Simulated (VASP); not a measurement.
The system is MnSb.

```
CELL_PARAMETERS angstrom
4.15000 0.00000 0.00000
-2.07500 3.59401 0.00000
0.00000 0.00000 5.78000
ATOMIC_POSITIONS crystal
Mn 0.00000 0.00000 0.00000
Mn 0.00000 0.00000 0.50000
Sb 0.33333 0.66667 0.25000
Sb 0.66667 0.33333 0.75000
```

Base run:

```yaml
Program: VASP 6.6.1
Functional: PBE
Potentials_or_basis: VASP PAW PBE potentials, release 64 (Mn_pv, Sb)
Cutoff: 520 eV
k_mesh: 9 × 9 × 6
Occupations: fermi-dirac, width 0.05 eV
Spin: no spin polarisation
```

Its results: band gap on the k mesh zero (bands 18 and 19 overlap by 0.30 eV); pressure -16.1 GPa.

**Question.** The run is repeated on the same cell with these changes: functional from PBE to r2SCAN. What comes out?

**Answer.** Band gap on the k mesh zero (bands 18 and 19 overlap by 0.45 eV); pressure -18.2 GPa.

Caveats: the cell stands under tension; spin-orbit coupling is left out, which moves the levels of the heavy elements; the run has no spin polarisation; the PAW data sets were made with another functional, which shifts forces and pressure a little (at least some runs).

Wall time of the runs with 4 atoms in the input: PBE single point, 75 s; r2SCAN single point, 4.2 min. They ran on one MPI rank of Intel Xeon Platinum 8488C (Sapphire Rapids). Launch command: `mpirun -np 1 vasp_std > vasp.out`. Each time covers all that its run computed. The hosts were shared with other jobs, which can slow a run.
